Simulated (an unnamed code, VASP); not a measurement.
Hf2F: VASP beside the unnamed code

File INCAR:

```
SYSTEM = Hf2F
ALGO = Normal
EDIFF = 1E-6
EDIFFG = -0.04
ENCUT = 600
GGA = PE
IBRION = 2
ISIF = 3
ISMEAR = 0
LASPH = .TRUE.
LCHARG = .FALSE.
LREAL = .FALSE.
LWAVE = .FALSE.
NELM = 100
NSW = 90
PREC = Accurate
SIGMA = 0.1
```

File KPOINTS:

```
k-points
0
G
  6 6 4
  0 0 0
```

The input POSCAR:

```
Hf2F
1.0
    3.6809971178      0.0000000000      0.0000000000
   -1.8404985589      3.1878370153      0.0000000000
    0.0000000000      0.0000000000      3.9744985491
Hf F
2 1
Direct
    0.3333333333      0.6666666667      0.5000000000
    0.6666666667      0.3333333333      0.5000000000
    0.0000000000      0.0000000000      0.0000000000
```

Input for the unnamed code:

```yaml
crystal:
  lattice:
    - [3.6809971178, 0.0, 0.0]
    - [-1.8404985589, 3.1878370153, 0.0]
    - [0.0, 0.0, 3.9744985491]
  atoms:
    - { symbol: Hf, position: [0.3333333333, 0.6666666667, 0.5] }
    - { symbol: Hf, position: [0.6666666667, 0.3333333333, 0.5] }
    - { symbol: F, position: [0.0, 0.0, 0.0] }
basis:
  ecutwfc: 420
kpoints:
  mp_grid: { grid: [6, 6, 4] }
hamiltonian:
  xc: pbe
scf:
  occupations: { method: gaussian, width: 0.1 }
  lower_state_search: "off"
output:
  forces: true
  stress: true
  eigenvalues: true
relax:
  adjacent_minimum: "off"
  f_tol: 0.04
  max_steps: 70
  cell: { stress_tol: 0.4 }
```

Alike in both runs: task relaxation of cell and atoms; functional PBE; k mesh 6 × 6 × 4; occupations gaussian, width 0.1 eV; no spin polarisation.

|  | VASP | unnamed code |
| --- | --- | --- |
| version | VASP 6.6.1 | unnamed code |
| potentials or method | VASP PAW PBE potentials, release 64 (Hf_pv, F), cutoff 600 eV | scalar-relativistic, plane waves, PAW |
| valence electrons in the cell | 27 | 59 |

```tsv
	VASP	unnamed code	unnamed code less VASP
gap on the k mesh at the Fermi level, each at its own relaxed structure (eV)	none	none	-
relaxed volume (Å³/atom)	19.44	20.75	+1.308
relaxed cell length with the largest relative difference (Å)	4.894	5.064	+0.1699
```

A gap of «none» marks a metal or a gap that the smearing closes. One of these differences is far larger than is usual between the two programs; its cause wasn't traced. VASP's potentials hold 27 valence electrons a cell and the unnamed code's 59, so a difference there can come from the potentials and not from the codes.

The k mesh is coarse, so the values compare programs but aren't converged. Neither program's run includes spin-orbit coupling. Noted on VASP's run: the volume moved by over 15 %.

Run times:

- unnamed code: 56 s of wall time on 1 thread of an Intel Xeon 6975P-C (Granite Rapids), started by `dft run input.yaml --threads 1 --pin off --max-ram 2560MiB --backend cpu --events-out ev --progress --plain --runs-dir out`.

Each time is that of a single run on a shared host, so it is rough. The unnamed code's time covers its whole relaxation, of 19 steps. The unnamed code was a development build.
